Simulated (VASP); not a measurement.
Set up this calculation in VASP 6.6.1, as the native input.

```
Task                   : relaxation of the atoms
Functional             : PBEsol
Potentials or basis    : VASP PAW PBE potentials, release 64 (H, Li_sv)
Cutoff                 : 520 eV
k mesh                 : 1 × 1 × 1, shifted
Occupations            : fermi-dirac, width 0.05 eV
Spin                   : no spin polarisation
Dipole correction      : no
Further INCAR settings : LREAL = Auto; ALGO = Normal; EDIFF = 1e-06; ISYM = 0; IBRION = 2; EDIFFG = -0.03; NSW = 100
```

The structure of LiH (a cell with a defect) lies in POSCAR:

```
LiH
1.0
    7.9599380000      0.0000000000      0.0000000000
    0.0000000000      7.9599380000      0.0000000000
    0.0000000000      0.0000000000      7.9599380000
H Li
31 31
Direct
    0.2541600000      0.0031050000      0.0024580000
    0.2478180000      0.0017370000      0.4995710000
    0.2501660000      0.5002860000      0.9955110000
    0.7469160000      0.0019880000      0.9982930000
    0.7519470000      0.9972840000      0.5000760000
    0.7552010000      0.5005540000      0.0015840000
    0.7531080000      0.4964450000      0.5011690000
    0.9960360000      0.2431770000      0.9997650000
    0.0010310000      0.2541080000      0.5009050000
    0.9947070000      0.7454530000      0.0036150000
    0.0008140000      0.7517810000      0.5002040000
    0.4996550000      0.2511550000      0.0027300000
    0.5004760000      0.2505620000      0.5059580000
    0.5020790000      0.7466560000      0.0004940000
    0.5004310000      0.7497880000      0.5006820000
    0.9980320000      0.9970140000      0.2481890000
    0.9950510000      0.9998470000      0.7476720000
    0.0012990000      0.4952530000      0.2513390000
    0.9983430000      0.4967740000      0.7497810000
    0.4981900000      0.9983130000      0.2523170000
    0.4986600000      0.0001750000      0.7484890000
    0.4975450000      0.5036720000      0.2514710000
    0.5036640000      0.5019780000      0.7489480000
    0.2490890000      0.2464540000      0.2502970000
    0.2488040000      0.2450720000      0.7483400000
    0.2497450000      0.7440840000      0.2508290000
    0.2493400000      0.7509810000      0.7474910000
    0.7498860000      0.2501980000      0.2522620000
    0.7514800000      0.2447450000      0.7493500000
    0.7540740000      0.7486830000      0.2518170000
    0.7478140000      0.7501400000      0.7519380000
    0.9984870000      0.0002460000      0.0018960000
    0.0017310000      0.0046530000      0.5045750000
    0.9992020000      0.4996230000      0.9987680000
    0.4974290000      0.9972680000      0.0012430000
    0.4973430000      0.0001060000      0.4998020000
    0.4987910000      0.5010380000      0.0006450000
    0.5030560000      0.4969120000      0.5004250000
    0.2496090000      0.2515330000      0.9997900000
    0.2523170000      0.2538810000      0.5017270000
    0.2502700000      0.7512200000      0.0017780000
    0.2484780000      0.7495610000      0.5061800000
    0.7502330000      0.2487920000      0.9960520000
    0.7513480000      0.2488950000      0.4987620000
    0.7538350000      0.7482410000      0.0000160000
    0.7500450000      0.7507150000      0.4982700000
    0.2522960000      0.0013530000      0.2540590000
    0.2451150000      0.9991610000      0.7500320000
    0.2495260000      0.4943490000      0.2529330000
    0.2488080000      0.4998160000      0.7495850000
    0.7470660000      0.9971510000      0.2474110000
    0.7536770000      0.0003230000      0.7431680000
    0.7508380000      0.5046890000      0.2481420000
    0.7493700000      0.4958130000      0.7481370000
    0.0006150000      0.2504670000      0.2493770000
    0.0002130000      0.2479420000      0.7517070000
    0.0002520000      0.7503110000      0.2446830000
    0.0050970000      0.7510730000      0.7547990000
    0.5009880000      0.2460120000      0.2488430000
    0.4983830000      0.2522210000      0.7459760000
    0.5000390000      0.7508220000      0.2443810000
    0.5013970000      0.7460450000      0.7510140000
```

One way to write it, as run:

INCAR

```
SYSTEM = LiH
ALGO = Normal ; EDIFF = 1E-6
EDIFFG = -0.03 ; ENCUT = 520
GGA = PS ; IBRION = 2
ISIF = 2 ; ISMEAR = -1
ISYM = 0 ; LASPH = .TRUE.
LCHARG = .FALSE. ; LREAL = Auto
LWAVE = .FALSE. ; NELM = 80
NSW = 100 ; PREC = Accurate
SIGMA = 0.05
```

KPOINTS

```
Automatic mesh
0
Gamma
  1 1 1
  0.25 0.25 0.25
```

Potentials or basis: VASP PAW PBE potentials, release 64 (H, Li_sv).

Launch:

```bash
$ cat potpaw_PBE.64/H/POTCAR potpaw_PBE.64/Li_sv/POTCAR > POTCAR
$ mpirun -np 1 vasp_std > vasp.out
```

Results of the run:

* Energy gained by relaxing: 13.7 meV/atom
* Ionic steps: 10
* Largest force after relaxing: 0.018 eV/Å
* Band gap on the k mesh: 3.10 eV

Caveat: the PAW data sets were made with another functional, which shifts forces and pressure a little.

Run time: 70 min on 1 thread of Intel Xeon 8259CL (shared host), peak memory 0.6 GiB.
